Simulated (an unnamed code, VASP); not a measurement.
One calculation of FeNi3, two programs

```
Fe Ni
1.0
     3.42266    0.00000    0.00000
     0.00000    3.42266    0.00000
     0.00000    0.00000    3.42266
Fe Ni
1 3
Direct
  0.00000 0.00000 0.00000
  0.00000 0.50000 0.50000
  0.50000 0.00000 0.50000
  0.50000 0.50000 0.00000
```

Alike in both runs: task single point; functional LDA; k mesh 12 × 12 × 12; occupations gaussian, width 0.05 eV; collinear spin.

```csv
,VASP,unnamed code
version,VASP 6.6.1,unnamed code
potentials or method,"VASP PAW LDA potentials, release 64 (Fe, Ni)","scalar-relativistic, plane waves, PAW"
plane-wave cutoff (eV),520,420
valence electrons in the cell,38,70
```

```tsv
	VASP	unnamed code	unnamed code less VASP
gap on the k mesh at the Fermi level (eV)	none	none	-
pressure (GPa)	5.3	5.9	+0.55
net moment per atom (μB)	1.14	1.16	+0.025
size of the moment on the site where the two differ most (μB)	0.60	0.67	+0.061
```

LDA's correlation is that of Perdew and Zunger in VASP and of Perdew and Wang (1992) in the unnamed code. Site moments also hang on the region over which each program counts them. A gap of «none» marks a metal or a gap that the smearing closes. VASP's potentials hold 38 valence electrons a cell and the unnamed code's 70, so a difference there can come from the potentials and not from the codes.

Run times:

|  | VASP | unnamed code |
| --- | --- | --- |
| wall time | not given | 4.9 s |
| run on | 1 core | 2 threads |
| processor | AMD EPYC 9R45 (Zen 5) | AMD EPYC 9R45 (Zen 5) |
| launch command | `mpirun -np 1 vasp_std > vasp.out` | `dft run input.yaml --threads 2 --pin off --max-ram 5120MiB --backend cpu --events-out ev --progress --plain --runs-dir out` |

Each run was timed once on a shared host, so it is rough. A time includes anything else that the run computed. The unnamed code was a development build.
